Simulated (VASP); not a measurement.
# Zn4SeS3 (P3m1) in VASP: a series of runs

The runs below take Zn4SeS3 through single point, with PBE.

All numbers are computed with VASP 6.6.1; they aren't measurements. Logs are shortened: lines on timing, memory, paths and dates and some standing lists are left out, and cuts for length are marked.

## (1) The cell of the first run

Symmetry: P3m1, No. 156, trigonal system. The conventional cell has a = 3.855 Å, b = 3.855 Å, c = 12.667 Å, α = 90.00°, β = 90.00°, γ = 120.00°. Within 3.1 Å of Zn (site symmetry 3m) lie 4 S at 2.34 to 2.35 Å. Zn (site symmetry 3m) has 1 S at 2.33 Å and 3 Se at 2.41 Å within 3.1 Å. Within 3.1 Å of Zn (site symmetry 3m) lie 3 S at 2.35 Å and 1 Se at 2.46 Å. Within 3.1 Å of Zn (site symmetry 3m) lie 4 S at 2.34 to 2.35 Å. Se (site symmetry 3m) has 4 Zn at 2.41 to 2.46 Å within 3.2 Å. S (site symmetry 3m) has 4 Zn at 2.34 to 2.35 Å within 3.1 Å. Within 3.1 Å of S (site symmetry 3m) lie 4 Zn at 2.33 to 2.35 Å. Within 3.1 Å of S (site symmetry 3m) lie 4 Zn at 2.34 to 2.35 Å.

## (2) Single point, PBE (20.37 Å³/atom)

Contents of INCAR:

```
SYSTEM = Zn4SeS3
ALGO     = Normal         ! electronic algorithm
EDIFF    = 1E-6           ! SCF threshold, eV
ENCUT    = 520            ! plane-wave cutoff, eV
GGA      = PE             ! functional
ISIF     = 2              ! what is computed and relaxed
ISMEAR   = 0              ! smearing method
LASPH    = .TRUE.         ! aspherical terms in the spheres
LCHARG   = .FALSE.        ! write CHGCAR
LREAL    = .FALSE.        ! projectors in reciprocal space
LWAVE    = .FALSE.        ! write WAVECAR
NBANDS   = 46             ! bands
NELM     = 60             ! most SCF steps
PREC     = Accurate       ! precision mode
SIGMA    = 0.02           ! smearing width, eV
```

Contents of KPOINTS:

```
k-points
0
G
  12 12 2
  0 0 0
```

Contents of POSCAR:

```
Zn4SeS3
1.0
    3.8545585150     -0.0000000286      0.0000000000
   -1.9272792327      3.3381456086      0.0000000000
    0.0000000000      0.0000000000     12.6667294468
Zn Se S
4 1 3
Direct
    0.6666666667      0.3333333333      0.0000700611
    0.6666666667      0.3333333333      0.5115488757
    0.0000000000      0.0000000000      0.2442959911
    0.0000000000      0.0000000000      0.7552909651
    0.0000000000      0.0000000000      0.4381891582
    0.6666666667      0.3333333333      0.1849606203
    0.6666666667      0.3333333333      0.6954876607
    0.0000000000      0.0000000000      0.9401566679
```

Potentials or basis: VASP PAW PBE potentials, release 64 (Zn, Se, S).

Launch:

```
> cat potpaw_PBE.64/Zn/POTCAR potpaw_PBE.64/Se/POTCAR potpaw_PBE.64/S/POTCAR > POTCAR
> mpirun -np 1 vasp_std > vasp.out
```

OUTCAR:

```text
SYSTEM = Zn4SeS3
   EDIFF = 1E-6
   ENCUT = 520
   GGA = PE
   ISIF = 2
   ISMEAR = 0
   LASPH = .TRUE.
   LREAL = .FALSE.
   NELM = 60
   PREC = Accurate

 ion  position               nearest neighbor table
   1  0.667  0.333  0.000-   6 2.34   8 2.35   8 2.35   8 2.35
   2  0.667  0.333  0.512-   7 2.33   5 2.41   5 2.41   5 2.41
   3  0.000  0.000  0.244-   6 2.35   6 2.35   6 2.35   5 2.46
   4  0.000  0.000  0.755-   8 2.34   7 2.35   7 2.35   7 2.35
   5  0.000  0.000  0.438-   2 2.41   2 2.41   2 2.41   3 2.46
   6  0.667  0.333  0.185-   1 2.34   3 2.35   3 2.35   3 2.35
   7  0.667  0.333  0.695-   2 2.33   4 2.35   4 2.35   4 2.35
   8  0.000  0.000  0.940-   4 2.34   1 2.35   1 2.35   1 2.35

  LATTYP: Found a hexagonal cell.
 ALAT       =     3.8545585150
 C/A-ratio  =     3.2861686747

  Lattice vectors:

 A1 = (   3.8545585150,  -0.0000000286,   0.0000000000)
 A2 = (  -1.9272792327,   3.3381456086,   0.0000000000)
 A3 = (   0.0000000000,   0.0000000000,  12.6667294468)

Analysis of symmetry for initial positions (statically):
=====================================================================
 Subroutine PRICEL returns:
 Original cell was already a primitive cell.

 Routine SETGRP: Setting up the symmetry group for a
 hexagonal supercell.

 Subroutine GETGRP returns: Found  6 space group operations
 (whereof  6 operations were pure point group operations)
 out of a pool of 24 trial point group operations.

The static configuration has the point symmetry C_3v.

Analysis of symmetry for dynamics (positions and initial velocities):
=====================================================================
 Subroutine PRICEL returns:
 Original cell was already a primitive cell.

 Routine SETGRP: Setting up the symmetry group for a
 hexagonal supercell.

 Subroutine GETGRP returns: Found  6 space group operations
 (whereof  6 operations were pure point group operations)
 out of a pool of 24 trial point group operations.

The dynamic configuration has the point symmetry C_3v.

 Subroutine INISYM returns: Found  6 space group operations
 (whereof  6 operations are pure point group operations),
 and found     1 'primitive' translations

----------------------------------------------------------------------------------------

                                     Primitive cell

  volume of cell :     162.9838

[... 106 lines left out ...]
   ISIF   =      2    stress and relaxation
   ISYM   =      2    0-nonsym 1-usesym 2-fastsym
   POTIM  = 0.5000    time-step for ionic-motion
   TEBEG  =    0.0;   TEEND  =   0.0 temperature during run
   PSTRESS=    0.0 pullay stress
   NELECT =      72.0000    total number of electrons
   NUPDOWN=      -1.0000    fix difference up-down
   EMIN   =  10.00;   EMAX   =-10.00  energy-range for DOS
   EFERMI =   0.00;   METHOD = LEGACY
   ISMEAR =     0;   SIGMA  =   0.02  broadening in eV -4-tet -1-fermi 0-gaus
   EFERMI_NEDOS =   21; number of points for ismear=-14 and -15
   IALGO  =     38    algorithm
   IMIX   =      4    mixing-type and parameters
     AMIX     =   0.40;   BMIX     =  1.00
     AMIX_MAG =   1.60;   BMIX_MAG =  1.00
  volume/ion in A,a.u.               =      20.37       137.48
  Fermi-wavevector in a.u.,A,eV,Ry     =   1.246821  2.356151 21.151117  1.554563
  Thomas-Fermi vector in A             =   2.380981
   LORBIT       =      0    0 simple, 1 ext, 2 COOP (PROOUT), +10 PAW based schemes
   GGA     = PE    functional components
   LHFCALC =     F    Hartree Fock is set to
   AEXX    =    0.0000 exact exchange contribution
   IVDW    =     0    specifies the selected vdW correction
   LEPSILON=     F    determine dielectric tensor
   LRPA    =     F    only Hartree local field effects (RPA)
 non-spin polarized calculation
 Gauss-broadening in eV      SIGMA  =   0.02
  energy-cutoff  :      520.00
  volume of cell :      162.98
 maximum number of plane-waves:      4416
 NGX is ok and might be reduce to    30

 number of electron      72.0000055 magnetization

 Free energy of the ion-electron system (eV)
  ---------------------------------------------------
  ext. energy  EPLUGINS =         0.00000000
  ---------------------------------------------------
  free energy    TOTEN  =       -26.45052606 eV

  energy without entropy =      -26.45052606  energy(sigma->0) =      -26.45052606

 E-fermi :   2.4342     XC(G=0):  -9.5668

 val. band max:        2.3480269937   @ k =   0.0000   0.0000   0.0000
 cond. band min:       3.9781805699   @ k =   0.0000   0.0000   0.0000
 fundamental gap:      1.6301535762
 Fermi energy:         2.4341707857

 k-point     1 :       0.0000    0.0000    0.0000
  band No.  band energies     occupation
      1     -11.1968      2.00000
      2     -10.8026      2.00000
      3     -10.7515      2.00000
      4     -10.2891      2.00000
      5      -4.4242      2.00000
      6      -4.4207      2.00000
[... 1165 lines left out ...]
     45       9.3199      0.00000
     46       9.3671      0.00000

 [... further k-points ...]

------------------------ aborting loop because EDIFF is reached ----------------------------------------

  FORCE on cell =-STRESS in cart. coord.  units (eV):
  Direction    XX          YY          ZZ          XY          YZ          ZX
  --------------------------------------------------------------------------------------
  -------------------------------------------------------------------------------------
  Total        2.3619579      2.3619579      2.3669145      0.0000000     -0.0000000      0.0000000
  in kB       23.2187221     23.2187221     23.2674471      0.0000000     -0.0000000      0.0000000
  external PRESSURE =      23.2349638 kB  Pullay stress =       0.0000000 kB

 VOLUME and BASIS-vectors are now :
 -----------------------------------------------------------------------------
  energy-cutoff  :      520.00
  volume of cell :      162.98
      direct lattice vectors                 reciprocal lattice vectors
     3.854558515 -0.000000029  0.000000000     0.259433084  0.149783759  0.000000000
    -1.927279233  3.338145609  0.000000000     0.000000002  0.299567521  0.000000000
     0.000000000  0.000000000 12.666729447     0.000000000  0.000000000  0.078946977

 POSITION                                       TOTAL-FORCE (eV/Angst)
 -----------------------------------------------------------------------------------
      1.92728      1.11272      0.00089        -0.000000     -0.000000     -0.000539
      1.92728      1.11272      6.47965        -0.000000     -0.000000      0.007664
      0.00000      0.00000      3.09443        -0.000000     -0.000000     -0.001944
      0.00000      0.00000      9.56707         0.000000     -0.000000     -0.001091
      0.00000      0.00000      5.55042         0.000000      0.000000     -0.005961
      1.92728      1.11272      2.34285        -0.000000      0.000000      0.000052
      1.92728      1.11272      8.80955        -0.000000      0.000000      0.000650
      0.00000      0.00000     11.90871         0.000000     -0.000000      0.001170
 -----------------------------------------------------------------------------------
    total drift:                               -0.000000     -0.000000     -0.001213

  FREE ENERGIE OF THE ION-ELECTRON SYSTEM (eV)
  ---------------------------------------------------
  free  energy   TOTEN  =       -26.4505260642 eV

  energy  without entropy=      -26.4505260642  energy(sigma->0) =      -26.45052606
```

Wall time 3.8 min (1 thread of AMD EPYC 9R14 (Zen 4), shared host); peak memory 0.39 GiB.

What came out:

| Item | Value |
| --- | --- |
| Free energy | -26.4505 eV |
| Pressure | 2.3 GPa |
| Largest force | 0.008 eV/Å |
| Band gap on the k mesh | 1.63 eV |

Forces in eV/Å, atoms in the order of the input:
```
Zn   0.000  0.000 -0.001
Zn   0.000  0.000  0.008
Zn   0.000  0.000 -0.002
Zn   0.000  0.000 -0.001
Se   0.000  0.000 -0.006
S    0.000  0.000  0.000
S    0.000  0.000  0.001
S    0.000  0.000  0.001
```

Levels at points of the mesh, in eV from the valence-band top:
```
           k point  band 33  band 34  band 35  band 36  band 37  band 38  band 39  band 40
(0.00, 0.00, 0.00)    -0.73    -0.43     0.00     0.00     1.63     2.54     2.91     3.32
(0.50, 0.00, 0.00)    -2.05    -1.81    -1.79    -1.05     3.03     3.05     3.22     3.74
(0.00, 0.00, 0.50)    -0.66    -0.66    -0.01    -0.01     2.50     2.54     2.59     3.09
(0.50, 0.00, 0.50)    -1.83    -1.64    -1.60    -1.12     2.97     2.98     3.23     3.44
```

## (3) Single point, PBE

This run uses another cell than the first one, of 21.00 Å³/atom.

Contents of INCAR:

```
SYSTEM = Zn4SeS3
ALGO = Normal
EDIFF = 1E-6
ENCUT = 520
GGA = PE
ISIF = 2
ISMEAR = 0
LASPH = .True.
LCHARG = .True.
LELF = .True.
LREAL = .False.
LVHAR = .True.
LWAVE = .False.
NBANDS = 46
NELM = 80
PREC = Accurate
SIGMA = 0.02
```

Contents of KPOINTS:

```
k-points
0
Gamma
  12 12 2
  0 0 0
```

Contents of POSCAR:

```
Zn4SeS3
1.0
    3.8952319121     -0.0000000289      0.0000000000
   -1.9476159311      3.3733698039      0.0000000000
    0.0000000000      0.0000000000     12.7871985000
Zn Se S
4 1 3
Direct
    0.6666666667      0.3333333333      0.0000430000
    0.6666666667      0.3333333333      0.5113190000
    0.0000000000      0.0000000000      0.2443610000
    0.0000000000      0.0000000000      0.7552170000
    0.0000000000      0.0000000000      0.4385320000
    0.6666666667      0.3333333333      0.1849940000
    0.6666666667      0.3333333333      0.6953930000
    0.0000000000      0.0000000000      0.9401410000
```

Potentials or basis: VASP PAW PBE potentials, release 64 (Zn, Se, S).

Launch:

```
> cat potpaw_PBE.64/Zn/POTCAR potpaw_PBE.64/Se/POTCAR potpaw_PBE.64/S/POTCAR > POTCAR
> mpirun -np 1 vasp_std > vasp.out
```

Wall time 3.8 min (1 thread of AMD EPYC 9R14 (Zen 4), shared host); peak memory 0.4 GiB.

Results (log left out):

- Free energy: -26.4894 eV
- Pressure: 0.2 GPa
- Largest force: 0.005 eV/Å
- Band gap on the k mesh: 1.51 eV

Forces on the atoms (eV/Å):
```
Zn   0.000  0.000 -0.001
Zn   0.000  0.000  0.001
Zn   0.000  0.000 -0.003
Zn   0.000  0.000 -0.001
Se   0.000  0.000 -0.003
S    0.000  0.000  0.001
S    0.000  0.000  0.005
S    0.000  0.000  0.002
```

Levels at points of the mesh, in eV from the valence-band top:
| k point | band 33 | band 34 | band 35 | band 36 | band 37 | band 38 | band 39 | band 40 |
| --- | --- | --- | --- | --- | --- | --- | --- | --- |
| (0.00, 0.00, 0.00) | -0.70 | -0.41 | 0.00 | 0.00 | 1.51 | 2.49 | 2.84 | 3.22 |
| (0.50, 0.00, 0.00) | -1.96 | -1.73 | -1.71 | -1.00 | 3.03 | 3.06 | 3.24 | 3.67 |
| (0.00, 0.00, 0.50) | -0.64 | -0.64 | -0.01 | -0.01 | 2.39 | 2.43 | 2.54 | 3.00 |
| (0.50, 0.00, 0.50) | -1.75 | -1.55 | -1.53 | -1.07 | 2.97 | 2.97 | 3.26 | 3.45 |

A k mesh can miss the band edges.

(Part 1 of 2 ends here.)
